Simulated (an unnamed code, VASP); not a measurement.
# One calculation of ZnSe, two programs

```
Zn Se
1.0
     4.20300    0.00000    0.00000
    -2.10150    3.63990    0.00000
     0.00000    0.00000   28.00000
Zn Se
1 1
Direct
  0.33333 0.66667 0.51530
  0.66667 0.33333 0.48470
```

Alike in both runs: task single point; functional PBE; dispersion D3(BJ); k mesh 9 × 9 × 1; occupations gaussian, width 0.02 eV; no spin polarisation.

|  | VASP | unnamed code |
| --- | --- | --- |
| version | VASP 6.6.1 | unnamed code |
| potentials or method | VASP PAW PBE potentials, release 64 (Zn, Se), cutoff 400 eV | scalar-relativistic, plane waves, PAW |
| valence electrons in the cell | 18 | 28 |

```tsv
	VASP	unnamed code	unnamed code less VASP
gap on the k mesh at the Fermi level (eV)	1.57	1.58	+0.006
least direct gap on the mesh (eV)	1.57	1.58	+0.006
rms of the force components (eV/Å)	0.787	0.790	+0.0030
```

Atom by atom the forces differ by 0.003 eV/Å (rms over components). VASP's potentials hold 18 valence electrons a cell and the unnamed code's 28, so a difference there can come from the potentials and not from the codes.

How long it took:

|  | VASP | unnamed code |
| --- | --- | --- |
| wall time | not given | 10 s |
| run on | 1 core | 1 thread |
| processor | Intel Xeon 8259CL | Arm Neoverse V1 |
| launch command | `mpirun -np 1 vasp_std > vasp.out` | `dft run input.yaml --threads 1 --pin off --max-ram 3072MiB --backend cpu --events-out ev --progress --plain --runs-dir out` |

Each run was timed once on a shared host, so it is rough. A run may also have computed things that aren't shown. The unnamed code was a development build. These times show the scale of the cost.
